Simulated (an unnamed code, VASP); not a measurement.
## Zn36H2CO38: VASP beside the unnamed code

```
Zn O C H
1.0
     9.75000    0.00000    0.00000
     0.00000   10.41400    0.00000
     0.00000    0.00000   22.06736
Zn O C H
36 38 1 2
Direct
  0.16667 0.00000 0.11329
  0.00000 0.25000 0.15580
  0.99873 0.00181 0.24250
  0.16616 0.25481 0.28225
  0.15924 0.00297 0.37042
  0.00036 0.27133 0.39894
  0.16667 0.50000 0.11329
  0.00000 0.75000 0.15580
  0.99944 0.50413 0.24246
  0.16893 0.75303 0.28390
  0.16453 0.50618 0.37298
  0.00152 0.76963 0.40096
  0.50000 0.00000 0.11329
  0.33333 0.25000 0.15580
  0.33334 0.00389 0.24151
  0.50058 0.25473 0.28222
  0.50757 0.00276 0.37029
  0.33347 0.27722 0.39748
  0.50000 0.50000 0.11329
  0.33333 0.75000 0.15580
  0.33337 0.50307 0.24236
  0.49796 0.75299 0.28376
  0.50231 0.50625 0.37291
  0.33341 0.73962 0.41782
  0.83333 0.00000 0.11329
  0.66667 0.25000 0.15580
  0.66812 0.00184 0.24248
  0.83341 0.25434 0.28275
  0.83345 0.00179 0.37600
  0.66638 0.27104 0.39893
  0.83333 0.50000 0.11329
  0.66667 0.75000 0.15580
  0.66730 0.50405 0.24246
  0.83334 0.75341 0.28362
  0.83328 0.50376 0.37475
  0.66482 0.76970 0.40113
  0.16667 0.18850 0.11329
  0.00000 0.43850 0.15580
  0.99990 0.19149 0.24320
  0.16639 0.44422 0.28438
  0.16840 0.19237 0.37084
  0.00063 0.44725 0.41279
  0.16667 0.68850 0.11329
  0.00000 0.93850 0.15580
  0.00059 0.69373 0.24355
  0.16781 0.94420 0.28443
  0.16891 0.69672 0.37063
  0.00149 0.94695 0.41456
  0.50000 0.18850 0.11329
  0.33333 0.43850 0.15580
  0.33333 0.19291 0.24319
  0.50033 0.44410 0.28433
  0.49833 0.19219 0.37078
  0.33344 0.45265 0.41206
  0.50000 0.68850 0.11329
  0.33333 0.93850 0.15580
  0.33332 0.69231 0.24255
  0.49897 0.94419 0.28431
  0.49813 0.69659 0.37028
  0.33341 0.94282 0.41125
  0.83333 0.18850 0.11329
  0.66667 0.43850 0.15580
  0.66692 0.19150 0.24320
  0.83339 0.44426 0.28491
  0.83347 0.19222 0.37077
  0.66606 0.44696 0.41275
  0.83333 0.68850 0.11329
  0.66667 0.93850 0.15580
  0.66632 0.69364 0.24345
  0.83341 0.94382 0.28595
  0.83322 0.69431 0.37196
  0.66536 0.94710 0.41451
  0.34009 0.74824 0.50366
  0.34718 0.64990 0.59404
  0.34250 0.64596 0.53889
  0.34001 0.55212 0.51416
  0.33413 0.96006 0.45468
```

Alike in both runs: task single point; functional LDA; k mesh 1 × 1 × 1; occupations gaussian, width 0.03 eV; no spin polarisation.

|  | VASP | unnamed code |
| --- | --- | --- |
| version | VASP 6.6.1 | unnamed code |
| potentials or method | VASP PAW LDA potentials, release 64 (Zn, O, C, H) | scalar-relativistic, plane waves, PAW |
| plane-wave cutoff (eV) | 520 | 420 |
| valence electrons in the cell | 666 | 666 |

```tsv
	VASP	unnamed code	unnamed code less VASP
rms of the force components (eV/Å)	0.431	0.451	+0.0196
```

LDA's correlation is that of Perdew and Zunger in VASP and of Perdew and Wang (1992) in the unnamed code.

The k mesh is coarse, so the values compare programs but aren't converged.

Time and hardware:

|  | VASP | unnamed code |
| --- | --- | --- |
| wall time | not given | 25 s |
| run on | 4 cores (one MPI rank each) | 8 threads |
| processor | Intel Xeon Platinum 8488C (Sapphire Rapids) | Intel Xeon at 2.5 GHz (Skylake/Cascade Lake) |
| launch command | `mpirun -np 4 vasp_gam > vasp.out` | `dft run input.yaml --threads 8 --pin off --max-ram 15360MiB --backend cpu --events-out ev --progress --plain --runs-dir out` |

Each run was timed once on a host shared with other jobs, which can slow it. A time includes anything else that the run computed. The unnamed code was a development build. These times show the scale of the cost.
